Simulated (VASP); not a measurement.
# SiGe (P1) in VASP: further runs

SiGe is run at these levels: PBEsol; tasks: single point.

Program: VASP 6.6.1. These are calculated values, not measurements. Logs are shortened: lines on timing, memory, paths and dates and some standing lists are left out, and cuts for length are marked.

## (1) The cell of the first run

The typed cell holds 16 atoms: a = 7.784 Å, b = 7.784 Å, c = 8.061 Å, α = 105.00°, β = 105.00°, γ = 117.63°.

## (2) Single point, PBEsol (dynamics (nvt nose hoover) at 2600 K, volume x 1.1, from the last frame before)

Input file INCAR:

```
SYSTEM = SiGe
ALGO = Normal ; EDIFF = 1E-6
ENCUT = 520 ; GGA = PS
ISIF = 2 ; ISMEAR = -1
LASPH = .TRUE. ; LCHARG = .FALSE.
LREAL = Auto ; LWAVE = .FALSE.
NBANDS = 86 ; NELM = 100
PREC = Accurate ; SIGMA = 0.2241
```

Input file KPOINTS:

```
Automatic mesh
0
Gamma
  2 2 2
  0.5 0.5 0.5
```

Input file POSCAR:

```
SiGe
1.0
    2.0152437186     -3.4905045103     -6.6590150200
    2.0152437186     -3.4905045103      6.6590150200
   -8.0609748746      0.0000000000      0.0000000000
Si Ge
8 8
Direct
    0.8720553912      0.7637207504      0.1631175652
    0.3829364703      0.2694408560      0.1551158921
    0.9096695241      0.7718647591      0.6634791058
    0.4631038756      0.3109343736      0.7538926512
    0.9498158201      0.3595327244      0.3414246381
    0.4988185207      0.8496008801      0.3173361494
    0.9716329166      0.3406667771      0.8526042844
    0.4550495453      0.8378145627      0.8015274049
    0.0837381011      0.6371711522      0.1636308095
    0.5704627699      0.0687158914      0.1645666688
    0.0742595243      0.5657754602      0.6825126697
    0.5906697837      0.0919705031      0.6653250548
    0.1610805780      0.1228471457      0.3479546339
    0.6804426755      0.6681818532      0.3277302251
    0.1659310484      0.1777129711      0.8109200876
    0.6712635433      0.6672022820      0.8186063038
```

Potentials or basis: VASP PAW PBE potentials, release 64 (Si, Ge_d).

Command:

```sh
$ cat potpaw_PBE.64/Si/POTCAR potpaw_PBE.64/Ge_d/POTCAR > POTCAR
$ mpirun -np 1 vasp_std > vasp.out
```

OUTCAR:

```text
SYSTEM = SiGe
   EDIFF = 1E-6
   ENCUT = 520
   GGA = PS
   ISIF = 2
   ISMEAR = -1
   LASPH = .TRUE.
   LREAL = Auto
   NELM = 100
   PREC = Accurate

 ion  position               nearest neighbor table
   1  0.872  0.764  0.163-  14 2.25   9 2.28  13 2.32  16 2.51
   2  0.383  0.269  0.155-  14 2.52  15 2.55  10 2.59  13 2.68
   3  0.910  0.772  0.663-  16 2.45  11 2.48  14 2.49  15 2.52
   4  0.463  0.311  0.754-  15 2.28  16 2.29  12 2.39  13 2.95
   5  0.950  0.360  0.341-  10 2.41  11 2.44   9 2.85  13 2.99
   6  0.499  0.850  0.317-  10 2.30  14 2.42   9 2.57  12 2.63
[... 8 lines left out ...]
  15  0.166  0.178  0.811-   4 2.28   7 2.41   3 2.52   2 2.55
  16  0.671  0.667  0.819-   4 2.29   3 2.45   1 2.51   8 2.58

  LATTYP: Found a face centered orthorhombic cell.
 ALAT       =     8.0609748745
 B/A-ratio  =     1.6521612147
 C/A-ratio  =     1.7320508076

  Lattice vectors:

 A1 = (  -6.0457311560,  -3.4905045103,   6.6590150200)
 A2 = (  -4.0304874374,  -6.9810090206,   0.0000000000)
 A3 = (   2.0152437186,  -3.4905045103,   6.6590150200)

Analysis of symmetry for initial positions (statically):
=====================================================================
 Subroutine PRICEL returns:
 Original cell was already a primitive cell.

 Routine SETGRP: Setting up the symmetry group for a
 face centered orthorhombic supercell.

 Subroutine GETGRP returns: Found  1 space group operations
 (whereof  1 operations were pure point group operations)
 out of a pool of  8 trial point group operations.

The static configuration has the point symmetry C_1 .

Analysis of symmetry for dynamics (positions and initial velocities):
=====================================================================
 Subroutine PRICEL returns:
 Original cell was already a primitive cell.

 Routine SETGRP: Setting up the symmetry group for a
 face centered orthorhombic supercell.

 Subroutine GETGRP returns: Found  1 space group operations
 (whereof  1 operations were pure point group operations)
 out of a pool of  8 trial point group operations.

The dynamic configuration has the point symmetry C_1 .

 Subroutine INISYM returns: Found  1 space group operations
 (whereof  1 operations are pure point group operations),
 and found     1 'primitive' translations

[... 105 lines left out ...]
   IBRION =     -1    ionic relax: 0-MD 1-quasi-New 2-CG
   NFREE  =      0    steps in history (QN), initial steepest desc. (CG)
   ISIF   =      2    stress and relaxation
   ISYM   =      2    0-nonsym 1-usesym 2-fastsym
   POTIM  = 0.5000    time-step for ionic-motion
   TEBEG  =    0.0;   TEEND  =   0.0 temperature during run
   PSTRESS=    0.0 pullay stress
   NELECT =     144.0000    total number of electrons
   NUPDOWN=      -1.0000    fix difference up-down
   EMIN   =  10.00;   EMAX   =-10.00  energy-range for DOS
   EFERMI =   0.00;   METHOD = LEGACY
   ISMEAR =    -1;   SIGMA  =   0.22  broadening in eV -4-tet -1-fermi 0-gaus
   EFERMI_NEDOS =   21; number of points for ismear=-14 and -15
   IALGO  =     38    algorithm
   IMIX   =      4    mixing-type and parameters
     AMIX     =   0.40;   BMIX     =  1.00
     AMIX_MAG =   1.60;   BMIX_MAG =  1.00
  volume/ion in A,a.u.               =      23.42       158.05
  Fermi-wavevector in a.u.,A,eV,Ry     =   1.190210  2.249172 19.274024  1.416601
  Thomas-Fermi vector in A             =   2.326300
   LORBIT       =      0    0 simple, 1 ext, 2 COOP (PROOUT), +10 PAW based schemes
   GGA     = PS    functional components
   LHFCALC =     F    Hartree Fock is set to
   AEXX    =    0.0000 exact exchange contribution
   IVDW    =     0    specifies the selected vdW correction
   LEPSILON=     F    determine dielectric tensor
   LRPA    =     F    only Hartree local field effects (RPA)
 non-spin polarized calculation
  energy-cutoff  :      520.00
  volume of cell :      374.73
 maximum number of plane-waves:     10114
 NGX is ok and might be reduce to    60
   NGX = 29   NGY = 29   NGZ = 29

 number of electron     144.0000015 magnetization

 Free energy of the ion-electron system (eV)
  ---------------------------------------------------
  ext. energy  EPLUGINS =         0.00000000
  ---------------------------------------------------
  free energy    TOTEN  =       -81.32455744 eV

  energy without entropy =      -80.82526382  energy(sigma->0) =      -81.07491063

 E-fermi :   4.4725     XC(G=0):  -9.4930

 val. band max:        4.1204483978   @ k =  -0.2500   0.2500  -0.2500
 cond. band min:       4.7183332015   @ k =  -0.2500   0.2500   0.2500
 fundamental gap:      0.5978848037
 Fermi energy:         4.4725261677

 k-point     1 :       0.2500    0.2500    0.2500
  band No.  band energies     occupation
      1     -20.1838      2.00000
      2     -20.1681      2.00000
      3     -20.1502      2.00000
      4     -20.1403      2.00000
      5     -20.1340      2.00000
      6     -20.1221      2.00000
[... 337 lines left out ...]
     83       7.5936      0.00000
     84       7.6629      0.00000
 [bands above 84 left out]

------------------------ aborting loop because EDIFF is reached ----------------------------------------

  FORCE on cell =-STRESS in cart. coord.  units (eV):
  Direction    XX          YY          ZZ          XY          YZ          ZX
  --------------------------------------------------------------------------------------
  -------------------------------------------------------------------------------------
  Total      -14.1508448     -6.7801617     -9.9433400     -6.4204290      0.6823074     -1.5742283
  in kB      -60.5030391    -28.9891093    -42.5135246    -27.4510443      2.9172585     -6.7307358
  external PRESSURE =     -44.0018910 kB  Pullay stress =       0.0000000 kB

 VOLUME and BASIS-vectors are now :
 -----------------------------------------------------------------------------
  energy-cutoff  :      520.00
  volume of cell :      374.73
      direct lattice vectors                 reciprocal lattice vectors
     2.015243719 -3.490504510 -6.659015020     0.000000000 -0.143245768 -0.075086180
     2.015243719 -3.490504510  6.659015020     0.000000000 -0.143245768  0.075086180
    -8.060974875  0.000000000  0.000000000    -0.124054474 -0.071622884  0.000000000

 POSITION                                       TOTAL-FORCE (eV/Angst)
 -----------------------------------------------------------------------------------
      1.98160     -5.70968     -0.72140         1.823412     -0.170968      0.618084
      0.06431     -2.27713     -0.75577        -0.739197      0.544081     -0.404503
     -1.95959     -5.86940     -0.91764        -0.007707     -0.281032      0.018236
     -4.51723     -2.70178     -1.01330         1.623047      0.986448     -0.256888
     -0.11356     -4.57029     -3.93070         0.723041     -0.644717     -1.074830
      0.15936     -4.70666      2.33586        -1.355655      0.565553      1.132664
[... 8 lines left out ...]
     -5.84428     -1.19949      0.07846        -1.561228      0.922938     -0.161479
     -3.90143     -4.67192     -0.02704         0.070793     -0.905634      1.355162
 -----------------------------------------------------------------------------------
    total drift:                                0.005116     -0.001810      0.000249

  FREE ENERGIE OF THE ION-ELECTRON SYSTEM (eV)
  ---------------------------------------------------
  free  energy   TOTEN  =       -81.3245574403 eV

  energy  without entropy=      -80.8252638175  energy(sigma->0) =      -81.07491063
```

stdout:

```text
POSCAR found type information on POSCAR SiGe
 POSCAR found :  2 types and      16 ions
 scaLAPACK will be used
 -----------------------------------------------------------------------------
|                                                                             |
|                                                                             |
|     You enforced a specific xc type in the INCAR file but a different       |
|     I HOPE YOU KNOW WHAT YOU ARE DOING!                                     |
|                                                                             |
 -----------------------------------------------------------------------------

 LDA part: xc-table for (Slater+PW92), standard interpolation
 POSCAR, INCAR and KPOINTS ok, starting setup
 FFT: planning ... GRIDC
 FFT: planning ... GRID_SOFT
 FFT: planning ... GRID
 WAVECAR not read
 entering main loop
```

Run time: 2.6 min. Hardware: 1 thread of Intel Xeon Platinum 8488C (Sapphire Rapids), shared host; peak memory 0.49 GiB.

What came out:

* Free energy: -81.3246 eV
* Pressure: -4.4 GPa
* Largest force: 3.274 eV/Å
* Band gap on the k mesh: 0.60 eV, indirect (least direct gap 0.60 eV)

Forces in eV/Å, atoms in the order of the input:
```
Si   1.823 -0.171  0.618
Si  -0.739  0.544 -0.405
Si  -0.008 -0.281  0.018
Si   1.623  0.986 -0.257
Si   0.723 -0.645 -1.075
Si  -1.356  0.566  1.133
Si   0.192 -0.937  0.602
Si  -1.001 -0.615 -0.554
Ge  -0.838  0.675 -3.092
Ge   1.789 -0.452  0.800
Ge   0.500  0.140  0.255
Ge   0.166  0.891 -0.730
Ge   0.342 -2.285  1.434
Ge  -1.728  1.567  0.058
Ge  -1.561  0.923 -0.161
Ge   0.071 -0.906  1.355
```

Levels at points of the mesh, in eV from the valence-band top:
```csv
k point,band 69,band 70,band 71,band 72,band 73,band 74,band 75,band 76
"(0.25, 0.25, 0.25)",-1.19,-0.91,-0.56,-0.36,1.17,1.56,1.78,2.10
```

Caveat: the PAW data sets were made with another functional, which shifts forces and pressure a little. A k mesh can miss the band edges.

## (3) Single point, PBEsol (dynamics (nvt nose hoover) at 2600 K, volume x 1.1, from the last frame before)

Input file INCAR:

```
  PREC = Accurate
  ENCUT = 520
  EDIFF = 1E-6
  ISMEAR = -1
  SIGMA = 0.2241
  LREAL = Auto
  LASPH = True
  NELM = 100
  ALGO = Normal
  ISIF = 2
  LWAVE = False
  LCHARG = True
  GGA = PS
  LELF = True
  LVHAR = True
  NBANDS = 86
```

KPOINTS is that of step 2.

Input file POSCAR:

```
SiGe
1.0
    2.0152437186     -3.4905045103     -6.6590150200
    2.0152437186     -3.4905045103      6.6590150200
   -8.0609748746      0.0000000000      0.0000000000
Si Ge
8 8
Direct
    0.8431528640      0.8027530453      0.1269041972
    0.3506075307      0.2299758761      0.1622395658
    0.9339597107      0.7850087027      0.6660575651
    0.4590922756      0.2902269109      0.7260057096
    0.9858391753      0.3652675160      0.3319786148
    0.4733088698      0.8516855505      0.3419324245
    0.9883351208      0.3747715550      0.8761024908
    0.4713484410      0.8396955603      0.8280729431
    0.1010024872      0.6404642528      0.1714060907
    0.5603968096      0.0719642126      0.1384074005
    0.0613958556      0.5502309146      0.6848227532
    0.5917972081      0.0732307250      0.6556104500
    0.1850541488      0.1402292011      0.3795244713
    0.6640224859      0.6392458486      0.3303806756
    0.1531346703      0.1710852230      0.8112373758
    0.6800537129      0.6992801300      0.8056828068
```

Potentials or basis: VASP PAW PBE potentials, release 64 (Si, Ge_d).

Command:

```sh
$ cat potpaw_PBE.64/Si/POTCAR potpaw_PBE.64/Ge_d/POTCAR > POTCAR
$ mpirun -np 1 vasp_std > vasp.out
```

Run time: 2.6 min. Hardware: 1 thread of Intel Xeon Platinum 8488C (Sapphire Rapids), shared host; peak memory 0.48 GiB.

The run converged. Its results:

```yaml
Free_energy: -81.2012 eV
Pressure: -5.6 GPa
Largest_force: 3.127 eV/Å
Band_gap_on_the_k_mesh: 0.57 eV, direct
```

Forces in eV/Å, atoms in the order of the input:
```
Si  -2.539 -0.585 -1.729
Si   0.633 -0.625  0.154
Si   0.119  0.666  0.164
Si   0.572  0.135  1.425
Si  -0.341  0.254 -0.141
Si   1.879 -0.825 -1.437
Si   0.632  1.374 -0.985
Si   0.664  0.775  0.905
Ge  -1.624  1.365  1.060
Ge  -1.216 -0.996 -0.491
Ge   2.062 -1.123  0.100
Ge  -1.881 -0.675  0.008
Ge   0.830 -0.299  1.319
Ge   0.527  0.351  0.718
Ge  -0.998 -0.911 -0.361
Ge   0.680  1.119 -0.709
```

Stress tensor (GPa, compression positive):
```
-6.04  0.24 -1.25
 0.24 -5.43 -0.08
-1.25 -0.08 -5.46
```

Levels at points of the mesh, in eV from the valence-band top:
| k point | band 70 | band 71 | band 72 | band 73 | band 74 | band 75 |
| --- | --- | --- | --- | --- | --- | --- |
| (0.25, 0.25, 0.25) | -1.15 | -0.87 | -0.65 | 1.02 | 1.24 | 1.52 |

Caveat: the PAW data sets were made with another functional, which shifts forces and pressure a little. A k mesh can miss the band edges.

[end of part 1 of 2]
